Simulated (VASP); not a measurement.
Runs of VASP 6.6.1 on CeO. Symmetry: Fm-3m, No. 225, cubic system. The conventional cell has a = 4.852 Å, b = 4.852 Å, c = 4.852 Å, α = 90.00°, β = 90.00°, γ = 90.00°. Within 3.2 Å of Ce (site symmetry m-3m) lie 6 O at 2.43 Å. O (site symmetry m-3m) has 6 Ce at 2.43 Å within 3.2 Å. 

```tsv
spin	fixed moment (μB)	gap on the mesh (eV)	pressure (GPa)	moment (μB)
collinear, ferromagnetic start	-	none	5.2	0.13
collinear, ferromagnetic start	0.9	-	(a)	0.90
collinear, ferromagnetic start	0.75	-	7.5	0.75
collinear, zero start	0.0	-	5.1	0.00
collinear	-	none	5.1	0.00
```

Alike in all rows: task single point; level LDA+U; potentials or basis VASP PAW LDA potentials, release 64 (Ce, O); Ce f U = 2.0 eV; cell as given; k mesh 7 × 7 × 7; cutoff (eV) 600; smearing gaussian 0.05 eV.

Task: Fill in the values left out.

Result: (a) 8.4.

Caveats: the magnetic or orbital state may not be the lowest; the cell stands under pressure; spin-orbit coupling is left out, which moves the levels of the heavy elements; the total moment is fixed, so each spin has its own Fermi level and the state may be an excited one (at least some runs); the total moment is fixed, so each spin has its own Fermi level (at least some runs).

A k mesh can miss the band edges, and the runs leave out spin-orbit coupling on Ce.

A gap of «none» marks levels without a gap at the run's occupations.

Cost: 5 timed runs behind this (LDA+U single point; inputs of 2 atoms) needed 36 s to 2 min of wall time each (median 75 s), on one MPI rank of Intel Xeon (Emerald Rapids) or Intel Xeon 8481C. Launch command: `mpirun -np 1 vasp_std > vasp.out`. The hosts were shared with other jobs.
